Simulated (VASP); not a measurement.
# TiO2 in VASP: settings compared

Aim: see how the results for TiO2 move with the level of theory and the settings. Levels: PBE, r2SCAN, HSE06. Tasks: single point.

All numbers are computed with VASP 6.6.1; they aren't measurements. Logs are shortened: lines on timing, memory, paths and dates and some standing lists are left out, and cuts for length are marked.

## 1. The cell of the first run

The cell holds a slab with vacuum, 3 atoms: a = 2.973 Å, b = 2.973 Å, c = 28.959 Å, α = 90.00°, β = 90.00°, γ = 120.00°.

## 2. Single point, PBE

Contents of INCAR:

```
PREC     = Accurate       # precision mode
ENCUT    = 520            # plane-wave cutoff, eV
EDIFF    = 1E-7           # SCF threshold, eV
ISMEAR   = 0              # smearing method
SIGMA    = 0.01           # smearing width, eV
LREAL    = False          # projectors in reciprocal space
LASPH    = True           # aspherical terms in the spheres
NELM     = 100            # most SCF steps
ALGO     = Normal         # electronic algorithm
ISIF     = 2              # what is computed and relaxed
LWAVE    = False          # write WAVECAR
LCHARG   = False          # write CHGCAR
LDIPOL   = True         
IDIPOL   = 3            
DIPOL    = 0.5 0.5 0.311
GGA      = PE             # functional
NBANDS   = 19             # bands
```

Contents of KPOINTS:

```
Automatic mesh
0
Gamma
  9 9 1
```

Contents of POSCAR:

```
TiO2
1.0
    2.9725861984      0.0000000000      0.0000000000
   -1.4862930992      2.5743351627      0.0000000000
    0.0000000000      0.0000000000     28.9589108368
Ti O
1 2
Direct
    0.0000000000      0.0000000000      0.3107851691
    0.3333333333      0.6666666667      0.3437672042
    0.6666666667      0.3333333333      0.2778031339
```

Potentials or basis: VASP PAW PBE potentials, release 64 (Ti_sv, O).

On the command line:

```bash
$ cat potpaw_PBE.64/Ti_sv/POTCAR potpaw_PBE.64/O/POTCAR > POTCAR
$ mpirun -np 1 vasp_std > vasp.out
```

OUTCAR:

```text
PREC = Accurate
   ENCUT = 520
   EDIFF = 1E-7
   ISMEAR = 0
   LREAL = False
   LASPH = True
   NELM = 100
   ISIF = 2
   GGA = PE

 ion  position               nearest neighbor table
   1  0.000  0.000  0.311-   2 1.96   2 1.96   2 1.96   3 1.96   3 1.96   3 1.96
   2  0.333  0.667  0.344-   1 1.96   1 1.96   1 1.96
   3  0.667  0.333  0.278-   1 1.96   1 1.96   1 1.96

  LATTYP: Found a hexagonal cell.
 ALAT       =     2.9725861984
 C/A-ratio  =     9.7419919572

  Lattice vectors:

 A1 = (   2.9725861984,   0.0000000000,   0.0000000000)
 A2 = (  -1.4862930992,   2.5743351627,   0.0000000000)
 A3 = (   0.0000000000,   0.0000000000,  28.9589108368)

Analysis of symmetry for initial positions (statically):
=====================================================================
 Subroutine PRICEL returns:
 Original cell was already a primitive cell.

 Routine SETGRP: Setting up the symmetry group for a
 hexagonal supercell.

 Subroutine GETGRP returns: Found 12 space group operations
 (whereof  6 operations were pure point group operations)
 out of a pool of 24 trial point group operations.

The static configuration has the point symmetry C_3v.
 The point group associated with its full space group is D_3d.

Analysis of symmetry for dynamics (positions and initial velocities):
=====================================================================
 Subroutine PRICEL returns:
 Original cell was already a primitive cell.

 Routine SETGRP: Setting up the symmetry group for a
 hexagonal supercell.

 Subroutine GETGRP returns: Found 12 space group operations
 (whereof  6 operations were pure point group operations)
 out of a pool of 24 trial point group operations.

The dynamic configuration has the point symmetry C_3v.
 The point group associated with its full space group is D_3d.

 Subroutine INISYM returns: Found 12 space group operations
 (whereof  6 operations are pure point group operations),
 and found     1 'primitive' translations

----------------------------------------------------------------------------------------

                                     Primitive cell

  volume of cell :     221.6061

  direct lattice vectors                    reciprocal lattice vectors
     2.972586198  0.000000000  0.000000000     0.336407402  0.194224904  0.000000000
    -1.486293099  2.574335163  0.000000000     0.000000000  0.388449808  0.000000000
     0.000000000  0.000000000 28.958910837     0.000000000  0.000000000  0.034531685

  length of vectors
     2.972586198  2.972586198 28.958910837     0.388449808  0.388449808  0.034531685

  position of ions in fractional coordinates (direct lattice)
     0.000000000  0.000000000  0.310785169
     0.333333333  0.666666667  0.343767204
     0.666666667  0.333333333  0.277803134

  ion indices of the primitive-cell ions
   primitive index   ion index
                 1           1
                 2           2
                 3           3

----------------------------------------------------------------------------------------

 KPOINTS: Automatic mesh

Automatic generation of k-mesh.
 Grid dimensions read from file:
 generate k-points for:    9    9    1

 Generating k-lattice:

  Cartesian coordinates                     Fractional coordinates (reciprocal lattice)
     0.037378600  0.021580545  0.000000000     0.111111111  0.000000000  0.000000000
     0.000000000  0.043161090  0.000000000     0.000000000  0.111111111  0.000000000
     0.000000000  0.000000000  0.034531685     0.000000000  0.000000000  1.000000000

  Length of vectors
     0.043161090  0.043161090  0.034531685

  Shift w.r.t. Gamma in fractional coordinates (k-lattice)
     0.000000000  0.000000000  0.000000000

 Subroutine IBZKPT returns following result:
 ===========================================

 Found     12 irreducible k-points:

 Following reciprocal coordinates:
            Coordinates               Weight
  0.000000  0.000000  0.000000      1.000000
  0.111111  0.000000  0.000000      6.000000
  0.222222  0.000000  0.000000      6.000000
  0.333333  0.000000  0.000000      6.000000
  0.444444  0.000000  0.000000      6.000000
  0.111111  0.111111  0.000000      6.000000
  0.222222  0.111111  0.000000     12.000000
  0.333333  0.111111  0.000000     12.000000
  0.444444  0.111111  0.000000      6.000000
  0.222222  0.222222  0.000000      6.000000
  0.333333  0.222222  0.000000     12.000000
  0.333333  0.333333  0.000000      2.000000
   k-points           NKPTS =     12   k-points in BZ     NKDIM =     12   number of bands    NBANDS=     19
   number of dos      NEDOS =    301   number of ions     NIONS =      3
   total plane-waves  NPLWV = 124416
   dimension x,y,z NGX =    24 NGY =   24 NGZ =  216
   dimension x,y,z NGXF=    48 NGYF=   48 NGZF=  432
   ions per type =               1   2
   NGX,Y,Z   is equivalent  to a cutoff of  13.42, 13.42, 12.40 a.u.
   NGXF,Y,Z  is equivalent  to a cutoff of  26.84, 26.84, 24.80 a.u.
 SYSTEM =  unknown system
   PREC   = accura    normal or accurate (medium, high low for compatibility)
   ISTART =      0    job   : 0-new  1-cont  2-samecut
   ICHARG =      2    charge: 1-file 2-atom 10-const
   ISPIN  =      1    spin polarized calculation?
   LNONCOLLINEAR =      F non collinear calculations
   LSORBIT =      F    spin-orbit coupling
   LASPH  =      T    aspherical Exc in radial PAW
   ENCUT  =  520.0 eV  38.22 Ry    6.18 a.u.   5.53  5.53 53.84*2*pi/ulx,y,z
   NELM   =    100;   NELMIN=  2; NELMDL= -5     # of ELM steps
   EDIFF  = 0.1E-06   stopping-criterion for ELM
   LREAL  =      F    real-space projection
   EDIFFG = 0.1E-05   stopping-criterion for IOM
   NSW    =      0    number of steps for IOM
   IBRION =     -1    ionic relax: 0-MD 1-quasi-New 2-CG
   NFREE  =      0    steps in history (QN), initial steepest desc. (CG)
   ISIF   =      2    stress and relaxation
   ISYM   =      2    0-nonsym 1-usesym 2-fastsym
   POTIM  = 0.5000    time-step for ionic-motion
   TEBEG  =    0.0;   TEEND  =   0.0 temperature during run
   PSTRESS=    0.0 pullay stress
   NELECT =      24.0000    total number of electrons
   NUPDOWN=      -1.0000    fix difference up-down
   EMIN   =  10.00;   EMAX   =-10.00  energy-range for DOS
   EFERMI =   0.00;   METHOD = LEGACY
   ISMEAR =     0;   SIGMA  =   0.01  broadening in eV -4-tet -1-fermi 0-gaus
   EFERMI_NEDOS =   21; number of points for ismear=-14 and -15
   IALGO  =     38    algorithm
   IMIX   =      4    mixing-type and parameters
     AMIX     =   0.40;   BMIX     =  1.00
     AMIX_MAG =   1.60;   BMIX_MAG =  1.00
  volume/ion in A,a.u.               =      73.87       498.49
  Fermi-wavevector in a.u.,A,eV,Ry     =   0.780341  1.474631  8.285033  0.608933
  Thomas-Fermi vector in A             =   1.883633
   LORBIT       =      0    0 simple, 1 ext, 2 COOP (PROOUT), +10 PAW based schemes
   GGA     = PE    functional components
   LHFCALC =     F    Hartree Fock is set to
   AEXX    =    0.0000 exact exchange contribution
   IVDW    =     0    specifies the selected vdW correction
   LEPSILON=     F    determine dielectric tensor
   LRPA    =     F    only Hartree local field effects (RPA)
 non-spin polarized calculation
 Gauss-broadening in eV      SIGMA  =   0.01
  energy-cutoff  :      520.00
  volume of cell :      221.61
 maximum number of plane-waves:      6059
 NGX is ok and might be reduce to    24
   NGX = 11   NGY = 11   NGZ =107

 dipolmoment           0.000000      0.000000     -0.000001 electrons x Angstroem

 number of electron      24.0000005 magnetization

 dipolmoment           0.000000      0.000000      0.000000 electrons x Angstroem

 Free energy of the ion-electron system (eV)
  ---------------------------------------------------
  ext. energy  EPLUGINS =         0.00000000
  ---------------------------------------------------
  free energy    TOTEN  =       -26.48457454 eV

  energy without entropy =      -26.48457454  energy(sigma->0) =      -26.48457454

 E-fermi :  -6.3524     XC(G=0):  -1.9689

 val. band max:       -6.5672261511   @ k =   0.2222   0.1111   0.0000
 cond. band min:      -3.7861340086   @ k =   0.0000   0.0000   0.0000
 fundamental gap:      2.7810921425
 Fermi energy:        -6.3523559574

 k-point     1 :       0.0000    0.0000    0.0000
  band No.  band energies     occupation
      1     -62.8280      2.00000
      2     -39.1007      2.00000
      3     -38.8060      2.00000
      4     -38.8060      2.00000
      5     -24.0298      2.00000
      6     -22.1853      2.00000
[... 11 lines left out ...]
     18       0.9175      0.00000
     19       1.3667      0.00000

 k-point     2 :       0.1111    0.0000    0.0000
  band No.  band energies     occupation
      1     -62.8191      2.00000
      2     -39.0848      2.00000
      3     -38.8817      2.00000
      4     -38.8201      2.00000
      5     -23.8647      2.00000
      6     -22.2726      2.00000
[... 11 lines left out ...]
     18       1.2667      0.00000
     19       1.6940      0.00000

 k-point     3 :       0.2222    0.0000    0.0000
  band No.  band energies     occupation
      1     -62.7965      2.00000
      2     -39.0759      2.00000
      3     -39.0374      2.00000
      4     -38.8555      2.00000
      5     -23.4560      2.00000
      6     -22.4725      2.00000
[... 11 lines left out ...]
     18       2.1851      0.00000
     19       2.4953      0.00000

 k-point     4 :       0.3333    0.0000    0.0000
  band No.  band energies     occupation
      1     -62.7707      2.00000
      2     -39.2775      2.00000
      3     -38.9948      2.00000
      4     -38.8955      2.00000
      5     -23.1103      2.00000
      6     -22.5553      2.00000
[... 11 lines left out ...]
     18       3.5055      0.00000
     19       3.7365      0.00000

 k-point     5 :       0.4444    0.0000    0.0000
  band No.  band energies     occupation
      1     -62.7537      2.00000
      2     -39.4081      2.00000
      3     -38.9639      2.00000
      4     -38.9214      2.00000
      5     -23.1109      2.00000
      6     -22.3640      2.00000
[... 11 lines left out ...]
     18       5.0899      0.00000
     19       5.3937      0.00000

 k-point     6 :       0.1111    0.1111    0.0000
  band No.  band energies     occupation
      1     -62.8034      2.00000
      2     -39.0570      2.00000
      3     -39.0063      2.00000
      4     -38.8514      2.00000
      5     -23.5740      2.00000
      6     -22.4196      2.00000
[... 11 lines left out ...]
     18       1.9233      0.00000
     19       2.2346      0.00000

 k-point     7 :       0.2222    0.1111    0.0000
  band No.  band energies     occupation
      1     -62.7791      2.00000
      2     -39.1871      2.00000
      3     -39.0137      2.00000
      4     -38.9043      2.00000
      5     -23.1518      2.00000
      6     -22.6036      2.00000
[... 11 lines left out ...]
     18       3.0561      0.00000
     19       3.2331      0.00000

 k-point     8 :       0.3333    0.1111    0.0000
  band No.  band energies     occupation
      1     -62.7577      2.00000
      2     -39.3405      2.00000
      3     -38.9768      2.00000
      4     -38.9500      2.00000
      5     -23.0050      2.00000
      6     -22.5185      2.00000
[... 11 lines left out ...]
     18       4.5294      0.00000
     19       4.6970      0.00000

 k-point     9 :       0.4444    0.1111    0.0000
  band No.  band energies     occupation
      1     -62.7492      2.00000
      2     -39.3999      2.00000
      3     -38.9738      2.00000
      4     -38.9563      2.00000
      5     -23.0445      2.00000
      6     -22.3802      2.00000
[... 11 lines left out ...]
     18       6.0166      0.00000
     19       6.2929      0.00000

 k-point    10 :       0.2222    0.2222    0.0000
  band No.  band energies     occupation
      1     -62.7593      2.00000
      2     -39.2806      2.00000
      3     -39.0125      2.00000
      4     -38.9654      2.00000
      5     -22.7997      2.00000
      6     -22.7436      2.00000
[... 11 lines left out ...]
     18       4.3981      0.00000
     19       4.4153      0.00000

 k-point    11 :       0.3333    0.2222    0.0000
  band No.  band energies     occupation
      1     -62.7463      2.00000
      2     -39.3233      2.00000
      3     -39.0825      2.00000
      4     -38.9518      2.00000
      5     -22.8432      2.00000
      6     -22.5522      2.00000
[... 11 lines left out ...]
     18       5.9610      0.00000
     19       6.1418      0.00000

 k-point    12 :       0.3333    0.3333    0.0000
  band No.  band energies     occupation
      1     -62.7418      2.00000
      2     -39.2246      2.00000
      3     -39.2246      2.00000
      4     -38.9450      2.00000
      5     -22.6722      2.00000
      6     -22.6722      2.00000
[... 11 lines left out ...]
     18       7.2220      0.00000
     19       7.6271      0.00000

------------------------ aborting loop because EDIFF is reached ----------------------------------------

 vacuum level on the upper side and lower side of the slab       (xc-potential included)        -0.008        -0.008

  FORCE on cell =-STRESS in cart. coord.  units (eV):
  Direction    XX          YY          ZZ          XY          YZ          ZX
  --------------------------------------------------------------------------------------
  -------------------------------------------------------------------------------------
  Total        1.1757778      1.1757778      0.7111355      0.0000000      0.0000000      0.0000000
  in kB        8.5006881      8.5006881      5.1413971      0.0000000      0.0000000      0.0000000
  external PRESSURE =       7.3809245 kB  Pullay stress =       0.0000000 kB

 VOLUME and BASIS-vectors are now :
 -----------------------------------------------------------------------------
  energy-cutoff  :      520.00
  volume of cell :      221.61
      direct lattice vectors                 reciprocal lattice vectors
     2.972586198  0.000000000  0.000000000     0.336407402  0.194224904  0.000000000
    -1.486293099  2.574335163  0.000000000     0.000000000  0.388449808  0.000000000
     0.000000000  0.000000000 28.958910837     0.000000000  0.000000000  0.034531685

 POSITION                                       TOTAL-FORCE (eV/Angst)
 -----------------------------------------------------------------------------------
      0.00000      0.00000      9.00000        -0.000000     -0.000000      0.000000
     -0.00000      1.71622      9.95512         0.000000      0.000000      0.398853
      1.48629      0.85811      8.04488         0.000000     -0.000000     -0.398853
 -----------------------------------------------------------------------------------
    total drift:                               -0.000000     -0.000000     -0.000007

  FREE ENERGIE OF THE ION-ELECTRON SYSTEM (eV)
  ---------------------------------------------------
  free  energy   TOTEN  =       -26.4845745415 eV

  energy  without entropy=      -26.4845745415  energy(sigma->0) =      -26.48457454

 vacuum level on the upper side and lower side of the slab         1.741         1.741
```

Wall time 98 s (1 thread of Intel Xeon Platinum 8259CL at 2.50GHz (Skylake/Cascade Lake), shared host); peak memory 0.35 GiB.

Results:

```yaml
Free_energy: -26.4846 eV
Largest_force: 0.399 eV/Å
Band_gap_on_the_k_mesh: 2.78 eV (least direct gap 2.92 eV)
```

Forces in eV/Å, atoms in the order of the input:
```
Ti   0.000  0.000  0.000
O    0.000  0.000  0.399
O    0.000  0.000 -0.399
```

Levels at points of the mesh, in eV from the valence-band top:
```
           k point  band 10  band 11  band 12  band 13  band 14  band 15
(0.00, 0.00, 0.00)    -0.64    -0.14    -0.14     2.78     2.78     4.55
```

## 3. Single point, PBE

Contents of INCAR:

```
SYSTEM = TiO2
ALGO = Normal
DIPOL = 0.5 0.5 0.311
EDIFF = 1E-7
ENCUT = 520
GGA = PE
IDIPOL = 3
ISIF = 2
ISMEAR = 0
LASPH = .TRUE.
LCHARG = .TRUE.
LDIPOL = .TRUE.
LELF = .TRUE.
LREAL = .FALSE.
LVACPOTAV = .TRUE.
LVHAR = .TRUE.
LWAVE = .FALSE.
NBANDS = 19
NELM = 100
PREC = Accurate
SIGMA = 0.01
```

Contents of KPOINTS:

```
k-points
0
G
  9 9 1
  0 0 0
```

POSCAR is that of step 2.

Potentials or basis: VASP PAW PBE potentials, release 64 (Ti_sv, O).

On the command line:

```bash
$ cat potpaw_PBE.64/Ti_sv/POTCAR potpaw_PBE.64/O/POTCAR > POTCAR
$ mpirun -np 1 vasp_std > vasp.out
```

It took 1.7 min on 1 thread of Intel Xeon Platinum 8259CL at 2.50GHz (Skylake/Cascade Lake), shared host; peak memory 0.35 GiB.

Results (log left out):

* Free energy: -26.4846 eV
* Largest force: 0.399 eV/Å
* Band gap on the k mesh: 2.78 eV (least direct gap 2.92 eV)
* Ionisation potential of the upper face: 8.32 eV

Forces on the atoms (eV/Å):
```
Ti   0.000  0.000  0.000
O    0.000  0.000  0.399
O    0.000  0.000 -0.399
```

Levels at points of the mesh, in eV from the valence-band top:
```
           k point  band 8  band 9  band 10  band 11  band 12  band 13  band 14  band 15  band 16  band 17
(0.00, 0.00, 0.00)   -3.68   -3.66    -0.64    -0.14    -0.14     2.78     2.78     4.55     7.09     7.09
```

(Continued in part 2 of 2.)
